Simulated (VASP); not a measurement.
# Mg (P6_3/mmc) in VASP: further runs

The runs below take Mg through single point, with r2SCAN.

Program: VASP 6.6.1. These are calculated values, not measurements. Logs are shortened: lines on timing, memory, paths and dates and some standing lists are left out, and cuts for length are marked.

## Step 1: The cell of the first run

It takes space group P6_3/mmc (No. 194, hexagonal). Conventional cell: a = 3.272 Å, b = 3.272 Å, c = 5.312 Å, α = 90.00°, β = 90.00°, γ = 120.00°. Within 4.3 Å of Mg (site symmetry -6m2) lie 12 Mg at 3.26 to 3.27 Å.

## Step 2: Single point, r2SCAN

Input file POSCAR:

```
Mg
1.0
    3.2722434310      0.0000000000      0.0000000000
   -1.6360707349      2.8338099174      0.0000000000
    0.0000000000      0.0000000000      5.3124886887
Mg
2
Direct
    0.3333333333      0.6666666667      0.2500000000
    0.6666666667      0.3333333333      0.7500000000
```

Input file INCAR.step1:

```
SYSTEM = Mg
  PREC = Accurate
  ENCUT = 660
  ISMEAR = 0
  SIGMA = 0.1
  LREAL = .FALSE.
  LASPH = .TRUE.
  NELM = 120
  NBANDS = 9
  GGA = PE
  ALGO = Normal
  EDIFF = 1E-5
  LWAVE = .TRUE.
  LCHARG = .FALSE.
  GGA_COMPAT = .FALSE.
```

Input file INCAR.step2:

```
SYSTEM = Mg
  PREC = Accurate
  ENCUT = 660
  EDIFF = 1E-6
  ISMEAR = 0
  SIGMA = 0.1
  LREAL = .FALSE.
  LASPH = .TRUE.
  NELM = 120
  ALGO = Normal
  ISIF = 2
  LWAVE = .FALSE.
  LCHARG = .FALSE.
  METAGGA = R2SCAN
  LMIXTAU = .TRUE.
  NBANDS = 9
  ISTART = 1
  GGA_COMPAT = .FALSE.
```

Input file KPOINTS:

```
Automatic mesh
0
G
  8 8 5
  0 0 0
```

Potentials or basis: VASP PAW PBE potentials, release 64 (Mg).

Launch:

```sh
cat potpaw_PBE.64/Mg/POTCAR > POTCAR
cp INCAR.step1 INCAR
mpirun -np 1 vasp_std > vasp.out
cp INCAR.step2 INCAR
mpirun -np 1 vasp_std > vasp.out
```

OUTCAR:

```text
SYSTEM = Mg
   PREC = Accurate
   ENCUT = 660
   EDIFF = 1E-6
   ISMEAR = 0
   LREAL = .FALSE.
   LASPH = .TRUE.
   NELM = 120
   ISIF = 2
   METAGGA = R2SCAN
   ISTART = 1

 ion  position               nearest neighbor table
   1  0.333  0.667  0.250-   2 3.26   2 3.26   2 3.26   2 3.26   2 3.26   2 3.26
   2  0.667  0.333  0.750-   1 3.26   1 3.26   1 3.26   1 3.26   1 3.26   1 3.26

  Warning from LATTYP: Monoclinic adjustment (A1->A3, A2->A1, A3->A2)!
  LATTYP: Found a base centered orthorhombic cell.
 ALAT       =     3.2721867455
 B/A-ratio  =     1.7320888012
 C/A-ratio  =     1.6235285764

  Lattice vectors:

 A1 = (   1.6361726961,   2.8338099174,   0.0000000000)
 A2 = (  -3.2722434310,   0.0000000000,   0.0000000000)
 A3 = (   0.0000000000,   0.0000000000,   5.3124886887)

Analysis of symmetry for initial positions (statically):
=====================================================================
 Subroutine PRICEL returns:
 Original cell was already a primitive cell.

 Routine SETGRP: Setting up the symmetry group for a
 base centered orthorhombic supercell.

 Subroutine GETGRP returns: Found  8 space group operations
 (whereof  4 operations were pure point group operations)
 out of a pool of  8 trial point group operations.

The static configuration has the point symmetry C_2h.
 The point group associated with its full space group is D_2h.

Analysis of symmetry for dynamics (positions and initial velocities):
=====================================================================
 Subroutine PRICEL returns:
 Original cell was already a primitive cell.

 Routine SETGRP: Setting up the symmetry group for a
 base centered orthorhombic supercell.

 Subroutine GETGRP returns: Found  8 space group operations
 (whereof  4 operations were pure point group operations)
 out of a pool of  8 trial point group operations.

The dynamic configuration has the point symmetry C_2h.
 The point group associated with its full space group is D_2h.

 Subroutine INISYM returns: Found  8 space group operations
 (whereof  4 operations are pure point group operations),
 and found     1 'primitive' translations

----------------------------------------------------------------------------------------

                                     Primitive cell

  volume of cell :      49.2623

  direct lattice vectors                    reciprocal lattice vectors
     3.272243431  0.000000000  0.000000000     0.305600736  0.176435412  0.000000000
    -1.636070735  2.833809917  0.000000000     0.000000000  0.352881820  0.000000000
     0.000000000  0.000000000  5.312488689     0.000000000  0.000000000  0.188235695

  length of vectors
     3.272243431  3.272186746  5.312488689     0.352875707  0.352881820  0.188235695

  position of ions in fractional coordinates (direct lattice)
     0.333333333  0.666666667  0.250000000
     0.666666667  0.333333333  0.750000000

  ion indices of the primitive-cell ions
   primitive index   ion index
                 1           1
                 2           2

----------------------------------------------------------------------------------------

 KPOINTS: Automatic mesh

Automatic generation of k-mesh.
 Grid dimensions read from file:
 generate k-points for:    8    8    5

 Generating k-lattice:

  Cartesian coordinates                     Fractional coordinates (reciprocal lattice)
     0.038200092  0.022054426  0.000000000     0.125000000  0.000000000  0.000000000
     0.000000000  0.044110227  0.000000000     0.000000000  0.125000000  0.000000000
     0.000000000  0.000000000  0.037647139     0.000000000  0.000000000  0.200000000

  Length of vectors
     0.044109463  0.044110227  0.037647139

  Shift w.r.t. Gamma in fractional coordinates (k-lattice)
     0.000000000  0.000000000  0.000000000

 Subroutine IBZKPT returns following result:
 ===========================================

 Found     63 irreducible k-points:

 Following reciprocal coordinates:
            Coordinates               Weight
  0.000000  0.000000  0.000000      1.000000
  0.125000  0.000000  0.000000      2.000000
  0.250000  0.000000  0.000000      2.000000
  0.375000  0.000000  0.000000      2.000000
  0.500000  0.000000  0.000000      1.000000
  0.000000  0.125000  0.000000      4.000000
[... 16 lines left out ...]
  0.125000  0.000000  0.200000      4.000000
  0.250000  0.000000  0.200000      4.000000
 [... further k-points ...]
   k-points           NKPTS =     63   k-points in BZ     NKDIM =     63   number of bands    NBANDS=      9
   number of dos      NEDOS =    301   number of ions     NIONS =      2
   total plane-waves  NPLWV =  37632
   dimension x,y,z NGX =    28 NGY =   28 NGZ =   48
   dimension x,y,z NGXF=    56 NGYF=   56 NGZF=   96
   ions per type =               2
   NGX,Y,Z   is equivalent  to a cutoff of  14.23, 14.23, 15.02 a.u.
   NGXF,Y,Z  is equivalent  to a cutoff of  28.45, 28.45, 30.04 a.u.
 SYSTEM =  Mg
   PREC   = accura    normal or accurate (medium, high low for compatibility)
   ISTART =      1    job   : 0-new  1-cont  2-samecut
   ICHARG =      0    charge: 1-file 2-atom 10-const
   ISPIN  =      1    spin polarized calculation?
   LNONCOLLINEAR =      F non collinear calculations
   LSORBIT =      F    spin-orbit coupling
   LASPH  =      T    aspherical Exc in radial PAW
   ENCUT  =  660.0 eV  48.51 Ry    6.96 a.u.   6.85  6.85 11.13*2*pi/ulx,y,z
   NELM   =    120;   NELMIN=  2; NELMDL=  0     # of ELM steps
   EDIFF  = 0.1E-05   stopping-criterion for ELM
   LREAL  =      F    real-space projection
   EDIFFG = 0.1E-04   stopping-criterion for IOM
   NSW    =      0    number of steps for IOM
   IBRION =     -1    ionic relax: 0-MD 1-quasi-New 2-CG
   NFREE  =      0    steps in history (QN), initial steepest desc. (CG)
   ISIF   =      2    stress and relaxation
   ISYM   =      2    0-nonsym 1-usesym 2-fastsym
   POTIM  = 0.5000    time-step for ionic-motion
   TEBEG  =    0.0;   TEEND  =   0.0 temperature during run
   PSTRESS=    0.0 pullay stress
   NELECT =       4.0000    total number of electrons
   NUPDOWN=      -1.0000    fix difference up-down
   EMIN   =  10.00;   EMAX   =-10.00  energy-range for DOS
   EFERMI =   0.00;   METHOD = LEGACY
   ISMEAR =     0;   SIGMA  =   0.10  broadening in eV -4-tet -1-fermi 0-gaus
   EFERMI_NEDOS =   21; number of points for ismear=-14 and -15
   IALGO  =     38    algorithm
   IMIX   =      4    mixing-type and parameters
     AMIX     =   0.40;   BMIX     =  1.00
     AMIX_MAG =   1.60;   BMIX_MAG =  1.00
  volume/ion in A,a.u.               =      24.63       166.22
  Fermi-wavevector in a.u.,A,eV,Ry     =   0.708908  1.339642  6.837621  0.502551
  Thomas-Fermi vector in A             =   1.795349
   LORBIT       =      0    0 simple, 1 ext, 2 COOP (PROOUT), +10 PAW based schemes
   METAGGA = R2SCAN    functional components
   LHFCALC =     F    Hartree Fock is set to
   AEXX    =    0.0000 exact exchange contribution
   IVDW    =     0    specifies the selected vdW correction
   LEPSILON=     F    determine dielectric tensor
   LRPA    =     F    only Hartree local field effects (RPA)
 non-spin polarized calculation
 Gauss-broadening in eV      SIGMA  =   0.10
  energy-cutoff  :      660.00
  volume of cell :       49.26
 maximum number of plane-waves:      1914
   NGX = 13   NGY = 13   NGZ = 23

 number of electron       4.0000000 magnetization

 Free energy of the ion-electron system (eV)
  ---------------------------------------------------
  ext. energy  EPLUGINS =         0.00000000
  ---------------------------------------------------
  free energy    TOTEN  =        -8.27683267 eV

  energy without entropy =       -8.27302075  energy(sigma->0) =       -8.27492671

 E-fermi :   2.2973     XC(G=0):  -8.8161

 val. band max:        2.2581280320   @ k =   0.0000   0.5000   0.4000
 cond. band min:       2.5440209207   @ k =   0.2500   0.1250   0.0000
 fundamental gap:      0.2858928886
 Fermi energy:         2.2972955607

 k-point     1 :       0.0000    0.0000    0.0000
  band No.  band energies     occupation
      1      -4.7936      2.00000
      2       0.4994      2.00000
      3       1.0969      2.00000
      4      13.5828      0.00000
      5      13.5833      0.00000
      6      13.5945      0.00000
      7      13.5949      0.00000
      8      14.4913      0.00000
      9      16.1058      0.00000

 k-point     2 :       0.1250    0.0000    0.0000
  band No.  band energies     occupation
      1      -4.4806      2.00000
      2       0.7912      2.00000
      3       1.3961      2.00000
      4       9.8845      0.00000
      5      11.7205      0.00000
      6      12.5418      0.00000
      7      14.7490      0.00000
      8      15.1361      0.00000
      9      15.8012      0.00000

 k-point     3 :       0.2500    0.0000    0.0000
  band No.  band energies     occupation
      1      -3.5469      2.00000
      2       1.6673      2.00000
      3       2.2563      1.43786
      4       6.2134      0.00000
      5      10.3828      0.00000
      6      10.5590      0.00000
      7      11.0474      0.00000
      8      12.7630      0.00000
      9      15.0827      0.00000

 k-point     4 :       0.3750    0.0000    0.0000
  band No.  band energies     occupation
      1      -2.0095      2.00000
      2       2.5648      0.00016
      3       3.1282      0.00000
      4       4.1428      0.00000
      5       7.8381      0.00000
      6       8.2316      0.00000
      7       9.5818      0.00000
      8      11.2854      0.00000
      9      14.1847      0.00000

 k-point     5 :       0.5000    0.0000    0.0000
  band No.  band energies     occupation
      1       0.0482      2.00000
      2       0.1506      2.00000
      3       5.0025      0.00000
      4       5.3761      0.00000
      5       5.6676      0.00000
      6       6.1362      0.00000
      7       9.3152      0.00000
      8      10.8517      0.00000
      9      13.8826      0.00000

 k-point     6 :       0.0000    0.1250    0.0000
  band No.  band energies     occupation
      1      -4.4805      2.00000
      2       0.7912      2.00000
      3       1.3961      2.00000
      4       9.8850      0.00000
      5      11.7201      0.00000
      6      12.5416      0.00000
      7      14.7494      0.00000
      8      15.1364      0.00000
      9      15.8009      0.00000
[... 169 lines left out ...]
 k-point    21 :       0.2500    0.5000    0.0000
  band No.  band energies     occupation
      1      -1.0981      2.00000
      2       3.3104      0.00000
      3       3.6052      0.00000
      4       4.0039      0.00000
      5       5.3414      0.00000
      6       8.4349      0.00000
      7       9.0577      0.00000
      8       9.3732      0.00000
      9      10.2872      0.00000

 k-point    22 :       0.0000    0.0000    0.2000
  band No.  band energies     occupation
      1      -4.5654      2.00000
      2      -1.2045      2.00000
      3       3.2023      0.00000
      4      12.3870      0.00000
      5      13.7552      0.00000
      6      13.7556      0.00000
      7      13.7653      0.00000
      8      13.7658      0.00000
      9      16.2000      0.00000

 k-point    23 :       0.1250    0.0000    0.2000
  band No.  band energies     occupation
      1      -4.2531      2.00000
      2      -0.9026      2.00000
      3       3.4874      0.00000
      4      10.0661      0.00000
      5      11.9133      0.00000
      6      12.3649      0.00000
      7      12.6675      0.00000
      8      14.2239      0.00000
      9      14.7562      0.00000

 k-point    24 :       0.2500    0.0000    0.2000
  band No.  band energies     occupation
      1      -3.3215      2.00000
      2      -0.0042      2.00000
      3       4.2824      0.00000
      4       6.4542      0.00000
      5       9.3194      0.00000
      6      10.5778      0.00000
      7      11.5247      0.00000
      8      13.5136      0.00000
      9      13.6190      0.00000

 [... further k-points ...]

------------------------ aborting loop because EDIFF is reached ----------------------------------------

  FORCE on cell =-STRESS in cart. coord.  units (eV):
  Direction    XX          YY          ZZ          XY          YZ          ZX
  --------------------------------------------------------------------------------------
  -------------------------------------------------------------------------------------
  Total       -0.9834878     -0.9832733     -0.9022193     -0.0001818     -0.0000000      0.0000000
  in kB      -31.9863902    -31.9794141    -29.3432611     -0.0059125     -0.0000000      0.0000000
  external PRESSURE =     -31.1030218 kB  Pullay stress =       0.0000000 kB

 VOLUME and BASIS-vectors are now :
 -----------------------------------------------------------------------------
  energy-cutoff  :      660.00
  volume of cell :       49.26
      direct lattice vectors                 reciprocal lattice vectors
     3.272243431  0.000000000  0.000000000     0.305600736  0.176435412  0.000000000
    -1.636070735  2.833809917  0.000000000     0.000000000  0.352881820  0.000000000
     0.000000000  0.000000000  5.312488689     0.000000000  0.000000000  0.188235695

 POSITION                                       TOTAL-FORCE (eV/Angst)
 -----------------------------------------------------------------------------------
      0.00003      1.88921      1.32812        -0.000013     -0.000008      0.000000
      1.63614      0.94460      3.98437         0.000013      0.000008     -0.000000
 -----------------------------------------------------------------------------------
    total drift:                               -0.000000      0.000000      0.000000

  FREE ENERGIE OF THE ION-ELECTRON SYSTEM (eV)
  ---------------------------------------------------
  free  energy   TOTEN  =        -8.2768326740 eV

  energy  without entropy=       -8.2730207452  energy(sigma->0) =       -8.27492671
```

It took 2.2 min on 1 thread of Intel Xeon 8481C, shared host; peak memory 0.21 GiB.

What came out:

| Item | Value |
| --- | --- |
| Free energy | -8.2768 eV |
| Pressure | -3.1 GPa |
| Band gap on the k mesh | zero (bands 2 and 3 overlap by 2.21 eV) |

Stress tensor (GPa, compression positive):
```
-3.20  0.00  0.00
 0.00 -3.20  0.00
 0.00  0.00 -2.93
```

Caveat: the cell stands under tension; the PAW data sets were made with another functional, which shifts forces and pressure a little.

## Step 3: Single point, r2SCAN

This run uses another cell than the first one, of 21.84 Å³/atom.

Input file POSCAR:

```
Mg
1.0
    3.1437856987      0.0000000000      0.0000000000
   -1.5718438700      2.7225636720      0.0000000000
    0.0000000000      0.0000000000      5.1039375022
Mg
2
Direct
    0.3333333333      0.6666666667      0.2500000000
    0.6666666667      0.3333333333      0.7500000000
```

Input file INCAR.step1:

```
SYSTEM = Mg
ALGO = Normal
EDIFF = 1E-5
ENCUT = 660
GGA = PE
GGA_COMPAT = .False.
ISMEAR = 0
LASPH = .True.
LCHARG = .False.
LREAL = .False.
LWAVE = .True.
NBANDS = 9
NELM = 120
PREC = Accurate
SIGMA = 0.1
```

Input file INCAR.step2:

```
SYSTEM = Mg
ALGO = Normal
EDIFF = 1E-6
ENCUT = 660
GGA_COMPAT = .False.
ISIF = 2
ISMEAR = 0
ISTART = 1
LASPH = .True.
LCHARG = .False.
LMIXTAU = .True.
LREAL = .False.
LWAVE = .False.
METAGGA = R2SCAN
NBANDS = 9
NELM = 120
PREC = Accurate
SIGMA = 0.1
```

Input file KPOINTS:

```
k-points
0
Gamma
  8 8 5
  0 0 0
```

Potentials or basis: VASP PAW PBE potentials, release 64 (Mg).

Launch:

```sh
cat potpaw_PBE.64/Mg/POTCAR > POTCAR
cp INCAR.step1 INCAR
mpirun -np 1 vasp_std > vasp.out
cp INCAR.step2 INCAR
mpirun -np 1 vasp_std > vasp.out
```

It took 80 s on 1 thread of Intel Xeon 8481C, shared host; peak memory 0.21 GiB.

It converged, with:

- Free energy: -8.3186 eV
- Pressure: 1.2 GPa
- Band gap on the k mesh: zero (bands 2 and 3 overlap by 2.23 eV)

Stress tensor (GPa, compression positive):
```
1.09 0.00 0.00
0.00 1.10 0.00
0.00 0.00 1.28
```

Levels at points of the mesh, in eV from the Fermi level:
```
           k point  band 1  band 2  band 3  band 4  band 5  band 6  band 7
(0.00, 0.00, 0.00)   -7.64   -2.02   -1.22   11.97   11.97   12.23   12.24
(0.50, 0.00, 0.00)   -2.49   -2.28    2.86    3.10    3.70    4.12    7.63
(0.00, 0.50, 0.00)   -2.49   -2.28    2.86    3.10    3.70    4.12    7.63
```

Caveat: the PAW data sets were made with another functional, which shifts forces and pressure a little.

## Step 4: Single point, r2SCAN

This run uses another cell than the first one, of 24.17 Å³/atom.

Input file POSCAR:

```
Mg
1.0
    3.2515324747      0.0000000000      0.0000000000
   -1.6257155794      2.8158739310      0.0000000000
    0.0000000000      0.0000000000      5.2788644417
Mg
2
Direct
    0.3333333333      0.6666666667      0.2500000000
    0.6666666667      0.3333333333      0.7500000000
```

Input file INCAR.step1:

```
SYSTEM = Mg
  ALGO = Normal
  EDIFF = 1E-5
  ENCUT = 660
  GGA = PE
  GGA_COMPAT = .FALSE.
  ISMEAR = 0
  LASPH = .TRUE.
  LCHARG = .FALSE.
  LREAL = .FALSE.
  LWAVE = .TRUE.
  NBANDS = 9
  NELM = 120
  PREC = Accurate
  SIGMA = 0.1
```

Input file INCAR.step2:

```
SYSTEM = Mg
  ALGO = Normal
  EDIFF = 1E-6
  ENCUT = 660
  GGA_COMPAT = .FALSE.
  ISIF = 2
  ISMEAR = 0
  ISTART = 1
  LASPH = .TRUE.
  LCHARG = .TRUE.
  LELF = .TRUE.
  LMIXTAU = .TRUE.
  LREAL = .FALSE.
  LVHAR = .TRUE.
  LWAVE = .FALSE.
  METAGGA = R2SCAN
  NBANDS = 9
  NELM = 120
  PREC = Accurate
  SIGMA = 0.1
```

Input file KPOINTS:

```
k-points
0
G
  8 8 5
  0 0 0
```

Launch:

```sh
cat potpaw_PBE.64/Mg/POTCAR > POTCAR
cp INCAR.step1 INCAR
mpirun -np 1 vasp_std > vasp.out
cp INCAR.step2 INCAR
mpirun -np 1 vasp_std > vasp.out
```

Wall time 1.7 min (1 thread of Intel Xeon 8481C, shared host); peak memory 0.21 GiB.

It converged, with:

```
Free energy            : -8.2934 eV
Pressure               : -2.6 GPa
Band gap on the k mesh : zero (bands 2 and 3 overlap by 2.22 eV)
```

Stress tensor (GPa, compression positive):
```
-2.65  0.00  0.00
 0.00 -2.65  0.00
 0.00  0.00 -2.40
```

Levels at points of the mesh, in eV from the Fermi level:
```csv
k point,band 1,band 2,band 3,band 4,band 5
"(0.00, 0.00, 0.00)",-7.17,-1.83,-1.20,11.39,11.39
"(0.50, 0.00, 0.00)",-2.28,-2.17,2.73,3.08,3.42
"(0.00, 0.50, 0.00)",-2.28,-2.17,2.73,3.08,3.42
```

Caveat: the PAW data sets were made with another functional, which shifts forces and pressure a little.

## Step 5: Overview

| cell | gap on the mesh (eV) | pressure (GPa) |
| --- | --- | --- |
| a = 3.272, b = 3.272, c = 5.312 Å, angles 90.0, 90.0, 120.0°, 2 atoms | none | -3.1 |
| a = 3.144, b = 3.144, c = 5.104 Å, angles 90.0, 90.0, 120.0°, 2 atoms | none | 1.2 |
| a = 3.252, b = 3.251, c = 5.279 Å, angles 90.0, 90.0, 120.0°, 2 atoms | none | -2.6 |

Alike in all rows: task single point; level r2SCAN; potentials or basis VASP PAW PBE potentials, release 64 (Mg); no spin polarisation; k mesh 8 × 8 × 5; cutoff (eV) 660; smearing gaussian 0.1 eV.

Caveats: the PAW data sets were made with another functional, which shifts forces and pressure a little; the cell stands under tension (at least some runs).

Absolute energies hang on the potentials; compare differences alone.

The gap in the log of VASP goes by the Fermi energy; the results here count the filled bands.